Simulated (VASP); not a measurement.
Set up this calculation in VASP 6.6.1, as the native input.

```
Task                   : relaxation of cell and atoms
Functional             : LDA
Potentials or basis    : VASP PAW LDA potentials, release 64 (Fe, B)
Cutoff                 : 600 eV
k mesh                 : 8 × 8 × 12
Occupations            : gaussian, width 0.1 eV
Spin                   : no spin polarisation
Dipole correction      : no
Further INCAR settings : ALGO = Normal; EDIFF = 1e-06; IBRION = 2; EDIFFG = -0.005; NSW = 70; ISIF = 3
```

The structure of FeB4 lies in POSCAR:

```
FeB4
1.0
    4.5187340168      0.0000000000      0.0000000000
    0.0000000000      5.2789548118      0.0000000000
    0.0000000000      0.0000000000      3.0055319415
Fe B
2 8
Direct
    0.0000000000      0.0000000000      0.0000000000
    0.5000000000      0.5000000000      0.5000000000
    0.2490645758      0.3128547325      0.0000000000
    0.7509354242      0.6871452675      0.0000000000
    0.7490645758      0.1871452675      0.5000000000
    0.2509354242      0.8128547325      0.5000000000
    0.3389137812      0.1269040941      0.5000000000
    0.6610862188      0.8730959059      0.5000000000
    0.8389137812      0.3730959059      0.0000000000
    0.1610862188      0.6269040941      0.0000000000
```

One way to write it, as run:

INCAR

```
SYSTEM = FeB4
PREC = Accurate ; ENCUT = 600
EDIFF = 1E-6 ; ISMEAR = 0
SIGMA = 0.1 ; LREAL = .False.
LASPH = .True. ; NELM = 100
ALGO = Normal ; ISIF = 3
LWAVE = .False. ; LCHARG = .False.
IBRION = 2 ; NSW = 70
EDIFFG = -0.005
```

KPOINTS

```
Automatic mesh
0
Gamma
  8 8 12
  0 0 0
```

Potentials or basis: VASP PAW LDA potentials, release 64 (Fe, B).

Run with:

```sh
$ cat potpaw_LDA.64/Fe/POTCAR potpaw_LDA.64/B/POTCAR > POTCAR
$ mpirun -np 1 vasp_std > vasp.out
```

It gave:

```
Relaxed volume                        : 6.88 Å³/atom
Relaxed cell                          : a = 4.436 Å, b = 5.226 Å, c = 2.968 Å, α = 90.00°, β = 90.00°, γ = 90.00°
Space group after relaxing (to 0.1 Å) : Pnnm (No. 58)
Energy gained by relaxing             : 10.7 meV/atom
Ionic steps                           : 13
Pressure after relaxing               : 0.0 GPa
Band gap on the k mesh                : zero (bands 20 and 21 overlap by 0.84 eV)
```

Caveat: the run has no spin polarisation.

Run time: 26 min on 1 thread of Intel(R) Xeon(R) Platinum 8259CL CPU @ 2.50GHz (Skylake/Cascade Lake) (shared host), peak memory 0.43 GiB.
